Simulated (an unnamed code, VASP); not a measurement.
One calculation of Y, two programs

```
Y
1.0
     3.59752    0.00000    0.00000
    -1.79876    3.11554    0.00000
     0.05586    0.00000    5.58576
Y
2
Direct
  0.33333 0.66667 0.25000
  0.66667 0.33333 0.75000
```

Change from the starting cell: shear of c along a, cell held, atoms relaxed: +1.0 %.

Alike in both runs: functional PBEsol; k mesh 18 × 18 × 10; occupations gaussian, width 0.1 eV; no spin polarisation.

The unnamed code relaxed the structure, and its values are those at the end. VASP's run is a single point on that final structure, the one shown.

|  | VASP | unnamed code |
| --- | --- | --- |
| version | VASP 6.6.1 | unnamed code |
| potentials or method | VASP PAW PBE potentials, release 64 (Y_sv) | scalar-relativistic, plane waves, PAW |
| plane-wave cutoff (eV) | 520 | 420 |
| valence electrons in the cell | 22 | 22 |

|  | VASP | unnamed code | unnamed code less VASP |
| --- | --- | --- | --- |
| gap on the k mesh at the Fermi level (eV) | none | none | - |
| pressure (GPa) | -0.1 | 0.0 | +0.12 |

VASP's potentials were made for PBE, not for PBEsol. A gap of «none» marks a metal or a gap that the smearing closes. The unnamed code's warnings: stress scf threshold loose.

Run times:

- unnamed code: 88 s of wall time on 1 thread of an Intel Xeon Platinum 8375C (Ice Lake), started by `dft run input.yaml --threads 1 --pin off --max-ram 2560MiB --backend cpu --events-out ev --progress --plain --runs-dir out`.

Each time is that of a single run on a host shared with other jobs, which can slow it. The unnamed code's time covers its whole relaxation, of 2 steps. The unnamed code was a development build.
